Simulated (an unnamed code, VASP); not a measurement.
## One calculation of SnGe2, two programs

```xyz
3
Lattice="4.6145 0.0000 0.0000 -2.3072 3.9963 0.0000 0.0000 0.0000 3.7766" Properties=species:S:1:pos:R:3 pbc="T T T"
Sn    0.0000    0.0000    0.0000
Ge    0.0000    2.6642    1.8883
Ge    2.3072    1.3321    1.8883
```

Change from the starting cell: species swapped into the ScB2 type (P6/mmm, No. 191).

Alike in both runs: functional PBE; k mesh 12 × 12 × 12; occupations gaussian, width 0.1 eV; no spin polarisation.

The unnamed code relaxed the structure, and its values are those at the end. VASP's run is a single point on that final structure, the one shown.

|  | VASP | unnamed code |
| --- | --- | --- |
| version | VASP 6.6.1 | unnamed code |
| potentials or method | VASP PAW PBE potentials, release 64 (Sn_d, Ge_d) | scalar-relativistic, plane waves, PAW |
| plane-wave cutoff (eV) | 520 | 420 |
| valence electrons in the cell | 42 | 42 |

|  | VASP | unnamed code | unnamed code less VASP |
| --- | --- | --- | --- |
| gap on the k mesh at the Fermi level (eV) | none | none | - |
| pressure (GPa) | 0.0 | 0.0 | -0.06 |

A gap of «none» marks a metal or a gap that the smearing closes.

How long it took:

|  | unnamed code | VASP |
| --- | --- | --- |
| wall time | 137 s | not given |
| run on | 1 thread | 1 core |
| processor | Intel Xeon at 2.5 GHz (Skylake/Cascade Lake) | Intel Xeon Platinum 8259CL (Skylake/Cascade Lake) |
| launch command | `dft run input.yaml --threads 1 --pin off --max-ram 2560MiB --backend cpu --events-out ev --progress --plain --runs-dir out` | `mpirun -np 1 vasp_std > vasp.out` |

Each run was timed once on a host shared with other jobs, which can slow it. The unnamed code's time covers its whole relaxation, of 5 steps. The unnamed code was a development build.
